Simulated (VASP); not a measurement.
# InAs (F-43m) in VASP: single point with LDA

Aim: the single point of InAs with LDA.

Program: VASP 6.6.1. These are calculated values, not measurements. Logs are shortened: lines on timing, memory, paths and dates and some standing lists are left out, and cuts for length are marked.

### 1 The cell of the first run

Symmetry: F-43m, No. 216, cubic system. The conventional cell has a = 6.026 Å, b = 6.026 Å, c = 6.026 Å, α = 90.00°, β = 90.00°, γ = 90.00°. Within 3.4 Å of In (site symmetry -43m) lie 4 As at 2.61 Å. As (site symmetry -43m) has 4 In at 2.61 Å within 3.4 Å.

### 2 Single point, LDA

Input file INCAR:

```
SYSTEM = InAs
PREC = Accurate
ENCUT = 500
EDIFF = 1E-6
ISMEAR = 0
SIGMA = 0.1
LREAL = .FALSE.
LASPH = .TRUE.
NELM = 120
ALGO = Normal
ISIF = 2
LWAVE = .FALSE.
LCHARG = .FALSE.
NBANDS = 16
GGA_COMPAT = .FALSE.
```

Input file KPOINTS:

```
regular mesh
0
G
  12 12 12
  0 0 0
```

Input file POSCAR:

```
InAs
1.0
    0.0000000000      3.0129666189      3.0129666189
    3.0129666189      0.0000000000      3.0129666189
    3.0129666189      3.0129666189      0.0000000000
In As
1 1
Direct
    0.2500000000      0.2500000000      0.2500000000
    0.0000000000      0.0000000000      0.0000000000
```

Potentials or basis: VASP PAW LDA potentials, release 64 (In_d, As).

Command:

```sh
$ cat potpaw_LDA.64/In_d/POTCAR potpaw_LDA.64/As/POTCAR > POTCAR
$ mpirun -np 1 vasp_std > vasp.out
```

OUTCAR:

```text
SYSTEM = InAs
   PREC = Accurate
   ENCUT = 500
   EDIFF = 1E-6
   ISMEAR = 0
   LREAL = .FALSE.
   LASPH = .TRUE.
   NELM = 120
   ISIF = 2

 ion  position               nearest neighbor table
   1  0.250  0.250  0.250-   2 2.61   2 2.61   2 2.61   2 2.61
   2  0.000  0.000  0.000-   1 2.61   1 2.61   1 2.61   1 2.61

  LATTYP: Found a face centered cubic cell.
 ALAT       =     6.0259332378

  Lattice vectors:

 A1 = (   0.0000000000,   3.0129666189,   3.0129666189)
 A2 = (   3.0129666189,   0.0000000000,   3.0129666189)
 A3 = (   3.0129666189,   3.0129666189,   0.0000000000)

Analysis of symmetry for initial positions (statically):
=====================================================================
 Subroutine PRICEL returns:
 Original cell was already a primitive cell.

 Routine SETGRP: Setting up the symmetry group for a
 face centered cubic supercell.

 Subroutine GETGRP returns: Found 24 space group operations
 (whereof 24 operations were pure point group operations)
 out of a pool of 48 trial point group operations.

The static configuration has the point symmetry T_d .

Analysis of symmetry for dynamics (positions and initial velocities):
=====================================================================
 Subroutine PRICEL returns:
 Original cell was already a primitive cell.

 Routine SETGRP: Setting up the symmetry group for a
 face centered cubic supercell.

 Subroutine GETGRP returns: Found 24 space group operations
 (whereof 24 operations were pure point group operations)
 out of a pool of 48 trial point group operations.

The dynamic configuration has the point symmetry T_d .

 Subroutine INISYM returns: Found 24 space group operations
 (whereof 24 operations are pure point group operations),
 and found     1 'primitive' translations

----------------------------------------------------------------------------------------

                                     Primitive cell

  volume of cell :      54.7032

  direct lattice vectors                    reciprocal lattice vectors
     0.000000000  3.012966619  3.012966619    -0.165949399  0.165949399  0.165949399
     3.012966619  0.000000000  3.012966619     0.165949399 -0.165949399  0.165949399
     3.012966619  3.012966619  0.000000000     0.165949399  0.165949399 -0.165949399

  length of vectors
     4.260978255  4.260978255  4.260978255     0.287432791  0.287432791  0.287432791

  position of ions in fractional coordinates (direct lattice)
     0.250000000  0.250000000  0.250000000
     0.000000000  0.000000000  0.000000000

  ion indices of the primitive-cell ions
   primitive index   ion index
                 1           1
                 2           2

----------------------------------------------------------------------------------------

 KPOINTS: regular mesh

Automatic generation of k-mesh.
 Grid dimensions read from file:
 generate k-points for:   12   12   12

 Generating k-lattice:

  Cartesian coordinates                     Fractional coordinates (reciprocal lattice)
    -0.013829117  0.013829117  0.013829117     0.083333333  0.000000000  0.000000000
     0.013829117 -0.013829117  0.013829117     0.000000000  0.083333333  0.000000000
     0.013829117  0.013829117 -0.013829117     0.000000000  0.000000000  0.083333333

  Length of vectors
     0.023952733  0.023952733  0.023952733

  Shift w.r.t. Gamma in fractional coordinates (k-lattice)
     0.000000000  0.000000000  0.000000000

 Subroutine IBZKPT returns following result:
 ===========================================

 Found     72 irreducible k-points:

 Following reciprocal coordinates:
            Coordinates               Weight
  0.000000  0.000000  0.000000      1.000000
  0.083333  0.000000  0.000000      8.000000
  0.166667  0.000000  0.000000      8.000000
  0.250000  0.000000  0.000000      8.000000
  0.333333  0.000000  0.000000      8.000000
  0.416667  0.000000  0.000000      8.000000
[... 16 lines left out ...]
  0.500000  0.166667  0.000000     24.000000
 -0.416667  0.166667  0.000000     24.000000
 [... further k-points ...]
   k-points           NKPTS =     72   k-points in BZ     NKDIM =     72   number of bands    NBANDS=     16
   number of dos      NEDOS =    301   number of ions     NIONS =      2
   total plane-waves  NPLWV =  32768
   dimension x,y,z NGX =    32 NGY =   32 NGZ =   32
   dimension x,y,z NGXF=    64 NGYF=   64 NGZF=   64
   ions per type =               1   1
   NGX,Y,Z   is equivalent  to a cutoff of  12.49, 12.49, 12.49 a.u.
   NGXF,Y,Z  is equivalent  to a cutoff of  24.97, 24.97, 24.97 a.u.
 SYSTEM =  InAs
   PREC   = accura    normal or accurate (medium, high low for compatibility)
   ISTART =      0    job   : 0-new  1-cont  2-samecut
   ICHARG =      2    charge: 1-file 2-atom 10-const
   ISPIN  =      1    spin polarized calculation?
   LNONCOLLINEAR =      F non collinear calculations
   LSORBIT =      F    spin-orbit coupling
   LASPH  =      T    aspherical Exc in radial PAW
   ENCUT  =  500.0 eV  36.75 Ry    6.06 a.u.   7.77  7.77  7.77*2*pi/ulx,y,z
   NELM   =    120;   NELMIN=  2; NELMDL= -5     # of ELM steps
   EDIFF  = 0.1E-05   stopping-criterion for ELM
   LREAL  =      F    real-space projection
[... 7 lines left out ...]
   TEBEG  =    0.0;   TEEND  =   0.0 temperature during run
   PSTRESS=    0.0 pullay stress
   NELECT =      18.0000    total number of electrons
   NUPDOWN=      -1.0000    fix difference up-down
   EMIN   =  10.00;   EMAX   =-10.00  energy-range for DOS
   EFERMI =   0.00;   METHOD = LEGACY
   ISMEAR =     0;   SIGMA  =   0.10  broadening in eV -4-tet -1-fermi 0-gaus
   EFERMI_NEDOS =   21; number of points for ismear=-14 and -15
   IALGO  =     38    algorithm
   IMIX   =      4    mixing-type and parameters
     AMIX     =   0.40;   BMIX     =  1.00
     AMIX_MAG =   1.60;   BMIX_MAG =  1.00
  volume/ion in A,a.u.               =      27.35       184.58
  Fermi-wavevector in a.u.,A,eV,Ry     =   1.130216  2.135798 17.379913  1.277388
  Thomas-Fermi vector in A             =   2.266912
   LORBIT       =      0    0 simple, 1 ext, 2 COOP (PROOUT), +10 PAW based schemes
   GGA     = CA    functional components
   LHFCALC =     F    Hartree Fock is set to
   AEXX    =    0.0000 exact exchange contribution
   IVDW    =     0    specifies the selected vdW correction
   LEPSILON=     F    determine dielectric tensor
   LRPA    =     F    only Hartree local field effects (RPA)
 non-spin polarized calculation
 Gauss-broadening in eV      SIGMA  =   0.10
  energy-cutoff  :      500.00
  volume of cell :       54.70
 maximum number of plane-waves:      1411
   NGX = 15   NGY = 15   NGZ = 15

 number of electron      17.9999992 magnetization

 Free energy of the ion-electron system (eV)
  ---------------------------------------------------
  ext. energy  EPLUGINS =         0.00000000
  ---------------------------------------------------
  free energy    TOTEN  =        -9.02983997 eV

  energy without entropy =       -9.02969086  energy(sigma->0) =       -9.02976541

 E-fermi :   4.5026     XC(G=0):  -9.4573

 val. band max:        4.4450806681   @ k =   0.0000   0.0000   0.0000
 cond. band min:       5.1883865371   @ k =   0.0833   0.0000   0.0000
 fundamental gap:      0.7433058689
 Fermi energy:         4.5026369759

 k-point     1 :       0.0000    0.0000    0.0000
  band No.  band energies     occupation
      1      -9.9335      2.00000
      2      -9.9335      2.00000
      3      -9.9335      2.00000
      4      -9.8004      2.00000
      5      -9.8004      2.00000
      6      -7.5376      2.00000
[... 8 lines left out ...]
     15      14.1906      0.00000
     16      14.1906      0.00000

 k-point     2 :       0.0833    0.0000    0.0000
  band No.  band energies     occupation
      1      -9.9437      2.00000
      2      -9.9306      2.00000
      3      -9.9306      2.00000
      4      -9.8005      2.00000
      5      -9.8005      2.00000
      6      -7.4629      2.00000
[... 8 lines left out ...]
     15      13.5497      0.00000
     16      13.5497      0.00000

 k-point     3 :       0.1667    0.0000    0.0000
  band No.  band energies     occupation
      1      -9.9705      2.00000
      2      -9.9231      2.00000
      3      -9.9231      2.00000
      4      -9.8005      2.00000
      5      -9.8005      2.00000
      6      -7.2475      2.00000
[... 8 lines left out ...]
     15      13.0294      0.00000
     16      13.0294      0.00000

 k-point     4 :       0.2500    0.0000    0.0000
  band No.  band energies     occupation
      1     -10.0049      2.00000
      2      -9.9140      2.00000
      3      -9.9140      2.00000
      4      -9.7992      2.00000
      5      -9.7992      2.00000
      6      -6.9174      2.00000
[... 8 lines left out ...]
     15      12.9903      0.00000
     16      12.9903      0.00000

 k-point     5 :       0.3333    0.0000    0.0000
  band No.  band energies     occupation
      1     -10.0370      2.00000
      2      -9.9063      2.00000
      3      -9.9063      2.00000
      4      -9.7965      2.00000
      5      -9.7965      2.00000
      6      -6.5254      2.00000
[... 8 lines left out ...]
     15      13.5077      0.00000
     16      13.5077      0.00000

 k-point     6 :       0.4167    0.0000    0.0000
  band No.  band energies     occupation
      1     -10.0595      2.00000
      2      -9.9017      2.00000
      3      -9.9017      2.00000
      4      -9.7935      2.00000
      5      -9.7935      2.00000
      6      -6.1735      2.00000
[... 8 lines left out ...]
     15      14.4346      0.00000
     16      14.4346      0.00000
[... 267 lines left out ...]
 k-point    21 :       0.3333    0.1667    0.0000
  band No.  band energies     occupation
      1     -10.0444      2.00000
      2      -9.8978      2.00000
      3      -9.8935      2.00000
      4      -9.8134      2.00000
      5      -9.7895      2.00000
      6      -6.5674      2.00000
[... 8 lines left out ...]
     15      14.4116      0.00000
     16      14.5982      0.00000

 k-point    22 :       0.4167    0.1667    0.0000
  band No.  band energies     occupation
      1     -10.0651      2.00000
      2      -9.8943      2.00000
      3      -9.8877      2.00000
      4      -9.8106      2.00000
      5      -9.7883      2.00000
      6      -6.1967      2.00000
[... 8 lines left out ...]
     15      14.4826      0.00000
     16      15.2363      0.00000

 k-point    23 :       0.5000    0.1667    0.0000
  band No.  band energies     occupation
      1     -10.0766      2.00000
      2      -9.8932      2.00000
      3      -9.8858      2.00000
      4      -9.8053      2.00000
      5      -9.7897      2.00000
      6      -5.9148      2.00000
[... 8 lines left out ...]
     15      14.7780      0.00000
     16      15.3033      0.00000

 k-point    24 :      -0.4167    0.1667    0.0000
  band No.  band energies     occupation
      1     -10.0764      2.00000
      2      -9.8937      2.00000
      3      -9.8873      2.00000
      4      -9.8000      2.00000
      5      -9.7941      2.00000
      6      -5.8702      2.00000
[... 8 lines left out ...]
     15      14.1243      0.00000
     16      14.4988      0.00000

 [... further k-points ...]
[... 5 lines left out ...]
  --------------------------------------------------------------------------------------
  -------------------------------------------------------------------------------------
  Total        0.0514708      0.0514708      0.0514708      0.0000000      0.0000000      0.0000000
  in kB        1.5075047      1.5075047      1.5075047      0.0000000      0.0000000      0.0000000
  external PRESSURE =       1.5075047 kB  Pullay stress =       0.0000000 kB

 VOLUME and BASIS-vectors are now :
 -----------------------------------------------------------------------------
  energy-cutoff  :      500.00
  volume of cell :       54.70
      direct lattice vectors                 reciprocal lattice vectors
     0.000000000  3.012966619  3.012966619    -0.165949399  0.165949399  0.165949399
     3.012966619  0.000000000  3.012966619     0.165949399 -0.165949399  0.165949399
     3.012966619  3.012966619  0.000000000     0.165949399  0.165949399 -0.165949399

 POSITION                                       TOTAL-FORCE (eV/Angst)
 -----------------------------------------------------------------------------------
      1.50648      1.50648      1.50648        -0.000000     -0.000000     -0.000000
      0.00000      0.00000      0.00000         0.000000      0.000000      0.000000
 -----------------------------------------------------------------------------------
    total drift:                                0.000000      0.000000      0.000000

  FREE ENERGIE OF THE ION-ELECTRON SYSTEM (eV)
  ---------------------------------------------------
  free  energy   TOTEN  =        -9.0298399691 eV

  energy  without entropy=       -9.0296908582  energy(sigma->0) =       -9.02976541
```

It took 21 s on 1 thread of Intel Xeon 8481C, shared host; peak memory 0.19 GiB.

What came out:

| Property | Result |
| --- | --- |
| Free energy | -9.0298 eV |
| Pressure | 0.2 GPa |
| Band gap on the k mesh | zero (filled and empty bands touch) |

Caveat: semilocal functionals underestimate gaps, and a narrow one can read as zero; spin-orbit coupling is left out, which moves the levels of the heavy elements.

The gap in the log of VASP goes by the Fermi energy; the results here count the filled bands.